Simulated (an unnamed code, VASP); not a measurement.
# One calculation of Al2O3, two programs

POSCAR

```
Al2O3
1.0
    2.4029209790      1.3873270741      4.3744838475
   -2.4029209790      1.3873270741      4.3744838475
    0.0000000000     -2.7746541482      4.3744838475
Al O
4 6
Direct
    0.8519115234      0.8519115234      0.8519115234
    0.3519115234      0.3519115234      0.3519115234
    0.1480884766      0.1480884766      0.1480884766
    0.6480884766      0.6480884766      0.6480884766
    0.4436339007      0.0563660993      0.7500000000
    0.0563660993      0.7500000000      0.4436339007
    0.5563660993      0.9436339007      0.2500000000
    0.2500000000      0.5563660993      0.9436339007
    0.9436339007      0.2500000000      0.5563660993
    0.7500000000      0.4436339007      0.0563660993
```

INCAR.step1

```
PREC = Accurate
ENCUT = 520
ISMEAR = 0
SIGMA = 0.01
LREAL = False
LASPH = True
NELM = 80
NBANDS = 35
GGA = PE
ALGO = Normal
EDIFF = 1E-4
LWAVE = True
LCHARG = False
```

INCAR.step2

```
PREC = Accurate
ENCUT = 520
EDIFF = 1E-6
ISMEAR = 0
SIGMA = 0.01
LREAL = False
LASPH = True
NELM = 80
ALGO = Normal
ISIF = 2
LWAVE = False
LCHARG = False
METAGGA = R2SCAN
LMIXTAU = True
NBANDS = 35
ISTART = 1
```

Contents of KPOINTS:

```
Automatic mesh
0
Gamma
  6 6 6
```

Input for the unnamed code:

```yaml
crystal:
  lattice:
    - [2.402920979, 1.3873270741, 4.3744838475]
    - [-2.402920979, 1.3873270741, 4.3744838475]
    - [0.0, -2.7746541482, 4.3744838475]
  atoms:
    - { symbol: Al, position: [0.8519115234, 0.8519115234, 0.8519115234] }
    - { symbol: Al, position: [0.3519115234, 0.3519115234, 0.3519115234] }
    - { symbol: Al, position: [0.1480884766, 0.1480884766, 0.1480884766] }
    - { symbol: Al, position: [0.6480884766, 0.6480884766, 0.6480884766] }
    - { symbol: O, position: [0.4436339007, 0.0563660993, 0.75] }
    - { symbol: O, position: [0.0563660993, 0.75, 0.4436339007] }
    - { symbol: O, position: [0.5563660993, 0.9436339007, 0.25] }
    - { symbol: O, position: [0.25, 0.5563660993, 0.9436339007] }
    - { symbol: O, position: [0.9436339007, 0.25, 0.5563660993] }
    - { symbol: O, position: [0.75, 0.4436339007, 0.0563660993] }
kpoints:
  mp_grid: { grid: [6, 6, 6] }
hamiltonian:
  xc: r2scan
scf:
  occupations: { method: fixed }
  n_extra_bands: 6
output:
  forces: true
  stress: true
  eigenvalues: true
```

Alike in both runs: task single point; functional r2SCAN; k mesh 6 × 6 × 6; no spin polarisation.

|  | VASP | unnamed code |
| --- | --- | --- |
| version | VASP 6.6.1 | unnamed code |
| potentials or method | VASP PAW PBE potentials, release 64 (Al, O) | plane waves, PAW |
| plane-wave cutoff (eV) | 520 | 500 |
| occupations | gaussian, width 0.01 eV | fixed |
| valence electrons in the cell | 48 | 48 |

The unnamed code gave:

* gap on the k mesh at the Fermi level (eV): 6.76
* pressure (GPa): -7.2
* traceless stress, the component that is largest in VASP (GPa): 0.34
* rms of the force components (eV/Å): 0.016

**Question.** Estimate VASP's values.

**Answer.** gap on the k mesh at the Fermi level (eV): 6.77; pressure (GPa): -7.7; traceless stress, the component that is largest in VASP (GPa): 0.29; rms of the force components (eV/Å): 0.021.

VASP's potentials were made for PBE, not for r2SCAN. Atom by atom the forces differ by 0.008 eV/Å (rms over components).

Run times:

- unnamed code: 13 s of wall time on 2 threads of an Arm Neoverse N1, started by `dft run input.yaml --threads 2 --pin off --max-ram 3686MiB --backend cpu --events-out ev --progress --plain --runs-dir out`.

Each time is that of a single run on a host shared with other jobs, which can slow it. A time includes anything else that the run computed. The unnamed code was a development build. These times show the scale of the cost.
